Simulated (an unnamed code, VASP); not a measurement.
Two plane-wave programs on Mg2CdSe3

```
Mg Cd Se
1.0
    -1.97898    1.97898    8.40068
     1.97898   -1.97898    8.40068
     1.97898    1.97898   -8.40068
Mg Cd Se
2 1 3
Direct
  0.83344 0.83344 0.00000
  0.16656 0.16656 0.00000
  0.50000 0.50000 0.00000
  0.00000 0.00000 0.00000
  0.66953 0.66953 0.00000
  0.33047 0.33047 0.00000
```

Alike in both runs: functional PBE; k mesh 6 × 6 × 6; occupations gaussian, width 0.1 eV; no spin polarisation.

The unnamed code relaxed the structure, and its values are those at the end. VASP's run is a single point on that final structure, the one shown.

|  | VASP | unnamed code |
| --- | --- | --- |
| version | VASP 6.6.1 | unnamed code |
| potentials or method | VASP PAW PBE potentials, release 64 (Mg, Cd, Se) | scalar-relativistic, plane waves, PAW |
| plane-wave cutoff (eV) | 520 | 420 |
| valence electrons in the cell | 34 | 88 |

VASP gave:

```
gap on the k mesh at the Fermi level (eV) : 0.60
least direct gap on the mesh (eV)         : 1.23
pressure (GPa)                            : 0.0
rms of the force components (eV/Å)        : 0.012
```

**Question.** Which values does the unnamed code return?

**Answer.** gap on the k mesh at the Fermi level (eV): 0.61; least direct gap on the mesh (eV): 1.25; pressure (GPa): 0.0; rms of the force components (eV/Å): 0.007.

The functional is the same, so the differences come from potentials, cutoffs and numerics. VASP's potentials hold 34 valence electrons a cell and the unnamed code's 88, so a difference there can come from the potentials and not from the codes.

Time and hardware:

|  | unnamed code | VASP |
| --- | --- | --- |
| wall time | 72 s | not given |
| run on | 1 thread | 1 core |
| processor | Intel Xeon Platinum 8259CL (Skylake/Cascade Lake) | Intel Xeon 6975P-C (Granite Rapids) |
| launch command | `dft run input.yaml --threads 1 --pin off --max-ram 2560MiB --backend cpu --events-out ev --progress --plain --runs-dir out` | `mpirun -np 1 vasp_std > vasp.out` |

Each run was timed once on a shared host, so it is rough. The unnamed code's time covers its whole relaxation, of 5 steps. The unnamed code was a development build. These times show the scale of the cost.
